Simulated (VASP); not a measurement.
MnO2:

```xyz
6
Lattice="4.3983 0.0000 0.0000 0.0000 4.3983 0.0000 0.0000 0.0000 2.8730" Properties=species:S:1:pos:R:3 pbc="T T T"
Mn    0.0000    0.0000    0.0000
Mn    2.1991    2.1991    1.4365
O     1.3421    1.3421    0.0000
O     0.8570    3.5413    1.4365
O     3.0562    3.0562    0.0000
O     3.5413    0.8570    1.4365
```

Base run:

* Program: VASP 6.6.1
* Functional: PBE
* Potentials or basis: VASP PAW PBE potentials, release 64 (Mn_sv, O_h)
* Cutoff: 1340 eV
* k mesh: 5 × 5 × 7
* Occupations: gaussian, width 0.3 eV
* Spin: no spin polarisation

Its results: band gap on the k mesh zero (bands 27 and 28 overlap by 0.76 eV); pressure -6.4 GPa; largest force 0.257 eV/Å.

Q: The run is repeated on the same cell with these changes: occupations from gaussian, width 0.3 eV to fermi-dirac, width 0.02 eV. What comes out?

A: Band gap on the k mesh zero (bands 27 and 28 overlap by 0.75 eV); pressure -7.2 GPa; largest force 0.314 eV/Å.

Caveats: the run has no spin polarisation; semilocal functionals often make such compounds metallic where correlation or magnetic order opens a gap, which also shifts bond lengths; the stress differs along the axes, from -10 to -4 GPa (at least some runs); so wide a smearing shifts energies and pressures (at least some runs); the stress differs along the axes, from -12 to -5 GPa (at least some runs).

Of two timed runs behind this (PBE single point; inputs of 6 atoms), the shorter took 3.3 min of wall time and the longer 3.4 min, on one MPI rank of AMD EPYC 7R13 (Zen 3) or Intel Xeon Platinum 8259CL (Skylake/Cascade Lake). Launch command: `mpirun -np 1 vasp_std > vasp.out`. The hosts were shared with other jobs, which can slow a run.
